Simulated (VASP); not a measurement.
AlCo (rocksalt type):

```xyz
2
Lattice="0.0000 2.4138 2.4138 2.4138 0.0000 2.4138 2.4138 2.4138 0.0000" Properties=species:S:1:pos:R:3 pbc="T T T"
Co    0.0000    0.0000    0.0000
Al    2.4138    2.4138    2.4138
```

```yaml
Program: VASP 6.6.1
Task: relaxation of cell and atoms
Functional: PBE
Potentials_or_basis: VASP PAW PBE potentials, release 64 (Co, Al)
Cutoff: 600 eV
k_mesh: 14 × 14 × 14
Occupations: fermi-dirac, width 0.05 eV
Spin: no spin polarisation
```

At the start: pressure -2.9 GPa; volume 14.06 Å³/atom.

Q: Where does the relaxation end?

A: Over 3 steps the energy falls by 3.2 meV/atom and the volume is 13.72 Å³/atom (-2.5 %); space group Fm-3m (No. 225, to 0.1 Å) before and after.

The path:
```
step  energy change (eV)  largest force (eV/Å)  pressure (GPa)  volume (Å³)
   1              0.0000                0.0000           -2.86        28.13
   2             -0.0049                0.0000            1.44        27.12
   3             -0.0063                0.0000            0.00        27.43
```

Final structure:
```yaml
crystal:
  lattice:
    - [0.00000, 2.39378, 2.39378]
    - [2.39378, 0.00000, 2.39378]
    - [2.39378, 2.39378, 0.00000]
  atoms:
    - { symbol: Co, position: [0.00000, 0.00000, 0.00000] }
    - { symbol: Al, position: [0.50000, 0.50000, 0.50000] }
```

Caveat: the run has no spin polarisation.

Cost: the PBE cell relaxation behind this (2 atoms in its input) needed 68 s on one MPI rank of Intel Xeon 8481C. The command was `mpirun -np 1 vasp_std > vasp.out`. The host was shared, so the time is rough.
